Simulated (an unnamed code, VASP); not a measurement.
# Two plane-wave programs on TiSn5

```
CELL_PARAMETERS angstrom
6.04585 0.00000 0.00000
-3.02292 5.23586 0.00000
0.00000 0.00000 5.44760
ATOMIC_POSITIONS crystal
Ti 0.00000 0.00000 0.00000
Sn 0.33333 0.66667 0.00000
Sn 0.66667 0.33333 0.00000
Sn 0.50000 0.00000 0.50000
Sn 0.50000 0.50000 0.50000
Sn 0.00000 0.50000 0.50000
```

Change from the starting cell: species swapped into the EuAg5 type (P6/mmm, No. 191).

Alike in both runs: task single point; functional PBE; k mesh 3 × 3 × 4; occupations gaussian, width 0.1 eV; collinear spin.

```csv
,VASP,unnamed code
version,VASP 6.6.1,unnamed code
potentials or method,"VASP PAW PBE potentials, release 64 (Ti_sv, Sn_d)","scalar-relativistic, plane waves, PAW"
plane-wave cutoff (eV),520,420
valence electrons in the cell,82,82
```

The unnamed code gave:

| Item | Value |
| --- | --- |
| gap on the k mesh at the Fermi level (eV) | none |
| pressure (GPa) | 0.9 |
| traceless stress, the component that is largest in VASP (GPa) | -0.27 |
| net moment per atom (μB) | 0.39 |
| size of the moment on the site where the two differ most (μB) | 1.98 |

Estimate VASP's values.

gap on the k mesh at the Fermi level (eV): none; pressure (GPa): 0.0; traceless stress, the component that is largest in VASP (GPa): 0.08; net moment per atom (μB): 0.00; size of the moment on the site where the two differ most (μB): 0.00.

The net moments are unlike, so the other rows may belong to different states. Site moments also hang on the region over which each program counts them. A gap of «none» marks a metal or a gap that the smearing closes.

The k mesh is coarse, so the values compare programs but aren't converged.

Time and hardware:

- unnamed code: 18 s of wall time on 1 thread of an Arm Neoverse V2, started by `dft run input.yaml --threads 1 --pin off --max-ram 2560MiB --backend cpu --events-out ev --progress --plain --runs-dir out`.

Each time is that of a single run on a shared host, so it is rough. A run may also have computed things that aren't shown. The unnamed code was a development build. These times show the scale of the cost.
